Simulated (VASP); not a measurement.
Set up this calculation in VASP 6.6.1, as the native input.

```
Task                   : single point
Functional             : PBE
Dispersion             : D3(BJ)
Potentials or basis    : VASP PAW PBE potentials, release 64 (Ga_d, Se)
Cutoff                 : 520 eV
k mesh                 : 12 × 12 × 12
Occupations            : gaussian, width 0.15 eV
Spin                   : no spin polarisation
Dipole correction      : no
Further INCAR settings : ALGO = Normal; EDIFF = 1e-06; NBANDS = 30
```

The structure of Ga3Se lies in POSCAR:

```
Ga3Se
1.0
    4.3236103157      0.0000000000      0.0000000000
    0.0000000000      4.3236103157      0.0000000000
    0.0000000000      0.0000000000      4.3884644704
Ga Se
3 1
Direct
    0.0000000000      0.5000000000      0.5000000000
    0.5000000000      0.0000000000      0.5000000000
    0.5000000000      0.5000000000      0.0000000000
    0.0000000000      0.0000000000      0.0000000000
```

This cell differs from its parent crystal: strain +0.000 along x and y, +0.015 along z.

One way to write it, as run:

INCAR

```
PREC = Accurate
ENCUT = 520
EDIFF = 1E-6
ISMEAR = 0
SIGMA = 0.15
LREAL = F
LASPH = T
NELM = 100
ALGO = Normal
ISIF = 2
LWAVE = F
LCHARG = F
GGA = PE
IVDW = 12
NBANDS = 30
```

KPOINTS

```
regular mesh
0
Gamma
  12 12 12
```

Potentials or basis: VASP PAW PBE potentials, release 64 (Ga_d, Se).

Command:

```console
$ cat potpaw_PBE.64/Ga_d/POTCAR potpaw_PBE.64/Se/POTCAR > POTCAR
$ mpirun -np 1 vasp_std > vasp.out
```

It gave:

```yaml
Pressure: -0.6 GPa
Band_gap_on_the_k_mesh: zero (an odd number of electrons rules out a gap without spin polarisation)
Dispersion_energy_per_atom: -0.311 eV
```

Caveat: the cell differs from its parent crystal (strain +0.000 along x and y, +0.015 along z).

It took 7.1 min on 1 thread of Intel(R) Xeon(R) Platinum 8259CL CPU @ 2.50GHz (Skylake/Cascade Lake) (shared host), peak memory 0.49 GiB.
